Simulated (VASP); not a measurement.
Crystal: I.

```
CELL_PARAMETERS angstrom
0.00000 2.36560 3.90984
2.19225 0.00000 3.90984
2.19225 2.36560 0.00000
ATOMIC_POSITIONS crystal
I 0.00000 0.00000 0.00000
```

```yaml
Program: VASP 6.6.1
Task: relaxation of cell and atoms
Functional: PBE
Dispersion: D3(BJ)
Potentials_or_basis: VASP PAW PBE potentials, release 64 (I)
Cutoff: 600 eV
k_mesh: 9 × 9 × 9
Occupations: fermi-dirac, width 0.05 eV
Spin: no spin polarisation
```

At the start: pressure -1.0 GPa; volume 40.55 Å³/atom.

Q: How do energy, volume and symmetry change on relaxing?

A: Over 13 steps the energy falls by 10.0 meV/atom and the volume is 37.51 Å³/atom (-7.5 %); space group Fmmm (No. 69, to 0.1 Å) before and after.

Step by step:
| step | energy change (eV) | largest force (eV/Å) | pressure (GPa) | volume (Å³) |
| --- | --- | --- | --- | --- |
| 1 | 0.0000 | 0.0000 | -0.96 | 40.55 |
| 2 | -0.0040 | 0.0000 | 0.04 | 39.15 |
| 3 | -0.0041 | 0.0000 | -0.05 | 39.26 |
| 4 | -0.0062 | 0.0000 | -0.04 | 38.83 |
| 5 | -0.0093 | 0.0000 | 0.03 | 37.79 |
| 6 | -0.0042 | 0.0000 | 0.39 | 35.71 |
| 7 | -0.0096 | 0.0000 | 0.07 | 37.40 |
| 8 | -0.0097 | 0.0000 | 0.11 | 37.32 |
| 9 | -0.0096 | 0.0000 | 0.06 | 37.36 |
| 10 | -0.0097 | 0.0000 | -0.08 | 37.52 |
| 11 | -0.0097 | 0.0000 | -0.07 | 37.53 |
| 12 | -0.0098 | 0.0000 | -0.06 | 37.52 |
| 13 | -0.0100 | 0.0000 | -0.02 | 37.51 |

Final structure:
```
CELL_PARAMETERS angstrom
0.00000 2.31588 3.67983
2.20083 0.00000 3.67983
2.20083 2.31588 0.00000
ATOMIC_POSITIONS crystal
I 0.00000 0.00000 0.00000
```

Caveat: an odd number of electrons without spin polarisation forces a metal; a magnetic or distorted state may lie lower.

Run time: the PBE+D3(BJ) cell relaxation behind this took 2.7 min (wall time) on one MPI rank of Intel Xeon 6975P-C (Granite Rapids). The command was `mpirun -np 1 vasp_std > vasp.out`. The host was shared with other jobs, which can slow a run.
